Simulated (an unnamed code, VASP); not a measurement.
**La3N: VASP beside the unnamed code**

```
La N
1.0
     4.68973    0.00000    0.00000
     0.00000    4.68973    0.00000
     0.00000    0.00000    6.72190
La N
3 1
Cartesian
  2.3449 0.0000 0.6786
  0.0000 2.3449 0.6786
  2.3449 2.3449 4.3454
  2.3449 2.3449 6.5943
```

Alike in both runs: functional PBE; k mesh 10 × 10 × 8; occupations gaussian, width 0.1 eV; no spin polarisation.

The unnamed code relaxed the structure, and its values are those at the end. VASP's run is a single point on that final structure, the one shown.

|  | VASP | unnamed code |
| --- | --- | --- |
| version | VASP 6.6.1 | unnamed code |
| potentials or method | VASP PAW PBE potentials, release 64 (La, N) | scalar-relativistic, plane waves, PAW |
| plane-wave cutoff (eV) | 520 | 420 |
| valence electrons in the cell | 38 | 38 |

|  | VASP | unnamed code | unnamed code less VASP |
| --- | --- | --- | --- |
| gap on the k mesh at the Fermi level (eV) | none | none | - |
| pressure (GPa) | -0.1 | 0.0 | +0.05 |
| rms of the force components (eV/Å) | 0.005 | 0.001 | -0.0039 |

A gap of «none» marks a metal or a gap that the smearing closes.

Spin-orbit coupling is off throughout.

How long it took:

|  | VASP | unnamed code |
| --- | --- | --- |
| wall time | not given | 241 s |
| run on | 1 core | 1 thread |
| processor | AMD EPYC 9R45 (Zen 5) | Arm Neoverse V2 |
| launch command | `mpirun -np 1 vasp_std > vasp.out` | `dft run input.yaml --threads 1 --pin off --max-ram 2560MiB --backend cpu --events-out ev --progress --plain --runs-dir out` |

Each time is that of a single run on a host shared with other jobs, which can slow it. The unnamed code's time covers its whole relaxation, of 6 steps. The unnamed code was a development build. These times show the scale of the cost.
